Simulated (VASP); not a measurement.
Input of a VASP 6.6.1 run:

The input POSCAR:

```
WS2
1.0
    4.3426507908      0.0000000000      0.0000000000
    0.0000000000      4.3426507908      0.0000000000
    0.0000000000      0.0000000000      6.2517458201
W S
2 4
Direct
    0.0000000000      0.0000000000      0.0000000000
    0.5000000000      0.5000000000      0.5000000000
    0.0000000000      0.5000000000      0.2030000000
    0.0000000000      0.5000000000      0.7030000000
    0.5000000000      0.0000000000      0.2970000000
    0.5000000000      0.0000000000      0.7970000000
```

The input INCAR.step1:

```
ALGO = Normal
EDIFF = 1E-5
ENCUT = 550
GGA = PE
GGA_COMPAT = False
ISMEAR = 0
ISPIN = 2
LASPH = True
LCHARG = False
LMAXMIX = 4
LREAL = False
LWAVE = True
MAGMOM = 1.4 1.4 -0.05 -0.05 -0.05 -0.05
NBANDS = 39
NELM = 200
PREC = Accurate
SIGMA = 0.1
```

INCAR.step2

```
ALGO = Normal
EDIFF = 1E-6
ENCUT = 550
GGA_COMPAT = False
ISIF = 2
ISMEAR = 0
ISPIN = 2
ISTART = 1
LASPH = True
LCHARG = False
LMAXMIX = 4
LMIXTAU = True
LORBIT = 11
LREAL = False
LWAVE = False
MAGMOM = 1.4 1.4 -0.05 -0.05 -0.05 -0.05
METAGGA = R2SCAN
NBANDS = 39
NELM = 200
PREC = Accurate
SIGMA = 0.1
```

File KPOINTS:

```
k-points
0
Gamma
  4 4 4
```

Potentials or basis: VASP PAW PBE potentials, release 64 (W_sv, S).

Command:

```sh
$ cat potpaw_PBE.64/W_sv/POTCAR potpaw_PBE.64/S/POTCAR > POTCAR
$ cp INCAR.step1 INCAR
$ mpirun -np 1 vasp_std > vasp.out
$ cp INCAR.step2 INCAR
$ mpirun -np 1 vasp_std > vasp.out
```

(1) What does it give for the largest force?

(2) Predict the net moment.

Answers

(1) 0.214 eV/Å.

(2) 3.66 μB per cell.

Caveat: the k points lie up to 0.36 Å⁻¹ apart; the PAW data sets were made with another functional, which shifts forces and pressure a little.

The r2SCAN single point behind this (6 atoms in its input) took 11 min of wall time on one MPI rank of virtual AMD Turin. The host was shared with other jobs.
